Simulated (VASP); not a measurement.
Set up this calculation in VASP 6.6.1, as the native input.

```yaml
Task: relaxation of cell and atoms
Functional: PBE
Potentials_or_basis: VASP PAW PBE potentials, release 64 (P)
Cutoff: 600 eV
k_mesh: 4 × 4 × 4
Occupations: gaussian, width 0.1 eV
Spin: no spin polarisation
Dipole_correction: no
Further_INCAR_settings: ALGO = Normal; EDIFF = 1e-07; IBRION = 2; EDIFFG = -0.04; NSW = 90; ISIF = 3
```

The structure of P lies in POSCAR:

```
P
1.0
    5.7382196800      0.0000000000      0.0000000000
    0.0000000000      5.7382196800      0.0000000000
    0.0000000000      0.0000000000      4.4143044900
P
8
Direct
    0.6571883500      0.9519542900      0.0000000000
    0.3428116500      0.0480457100      0.0000000000
    0.0480457100      0.6571883500      0.5000000000
    0.9519542900      0.3428116500      0.5000000000
    0.3428116500      0.9519542900      0.5000000000
    0.6571883500      0.0480457100      0.5000000000
    0.9519542900      0.6571883500      0.0000000000
    0.0480457100      0.3428116500      0.0000000000
```

The cell was generated, and may not be a known phase.

One way to write it, as run:

INCAR

```
PREC = Accurate ; ENCUT = 600
EDIFF = 1E-7 ; ISMEAR = 0
SIGMA = 0.1 ; LREAL = F
LASPH = T ; NELM = 100
ALGO = Normal ; ISIF = 3
LWAVE = F ; LCHARG = F
GGA = PE ; IBRION = 2
NSW = 90 ; EDIFFG = -0.04
```

KPOINTS

```
regular mesh
0
Gamma
  4 4 4
```

Potentials or basis: VASP PAW PBE potentials, release 64 (P).

Launch:

```sh
$ cat potpaw_PBE.64/P/POTCAR > POTCAR
$ mpirun -np 1 vasp_std > vasp.out
```

It gave:

The relaxed volume is 19.72 Å³/atom and the relaxed cell is a = 5.731 Å, b = 5.731 Å, c = 4.801 Å, α = 90.00°, β = 90.00°, γ = 90.00°. The space group after relaxing (to 0.1 Å) is P4/mmm (No. 123), the energy gained by relaxing is 674.9 meV/atom and the ionic steps are 40. The pressure after relaxing is -0.1 GPa and the largest force after relaxing is 0.034 eV/Å. The band gap on the k mesh is zero (bands 20 and 21 overlap by 1.27 eV).

Run time: 20 min on 1 thread of Intel(R) Xeon(R) Platinum 8488C (Sapphire Rapids) (shared host), peak memory 0.3 GiB.
